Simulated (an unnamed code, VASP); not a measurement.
One calculation of Si2Bi2S, two programs

```
CELL_PARAMETERS angstrom
3.76741 0.00000 0.00000
-1.88371 3.26268 0.00000
0.00000 0.00000 9.61588
ATOMIC_POSITIONS crystal
Si 0.66667 0.33333 0.44640
Si 0.33333 0.66667 0.55360
Bi 0.66667 0.33333 0.79115
Bi 0.33333 0.66667 0.20885
S 0.00000 0.00000 0.00000
```

Change from the starting cell: species swapped into the LaAl2Ge2 type (P-3m1, No. 164).

Alike in both runs: functional PBE; k mesh 12 × 12 × 4; occupations gaussian, width 0.1 eV; no spin polarisation.

The unnamed code relaxed the structure, and its values are those at the end. VASP's run is a single point on that final structure, the one shown.

```csv
,VASP,unnamed code
version,VASP 6.6.1,unnamed code
potentials or method,"VASP PAW PBE potentials, release 64 (Si, Bi_d, S)","scalar-relativistic, plane waves, PAW"
plane-wave cutoff (eV),520,420
valence electrons in the cell,44,44
```

|  | VASP | unnamed code | unnamed code less VASP |
| --- | --- | --- | --- |
| gap on the k mesh at the Fermi level (eV) | none | none | - |
| pressure (GPa) | -0.1 | 0.0 | +0.07 |

A gap of «none» marks a metal or a gap that the smearing closes.

Neither program's run includes spin-orbit coupling.

Run times:

- unnamed code: 166 s of wall time on 1 thread of an Intel Xeon at 2.5 GHz (Skylake/Cascade Lake), started by `dft run input.yaml --threads 1 --pin off --max-ram 2560MiB --backend cpu --events-out ev --progress --plain --runs-dir out`.

Each run was timed once on a shared host, so it is rough. The unnamed code's time covers its whole relaxation, of 6 steps. The unnamed code was a development build.
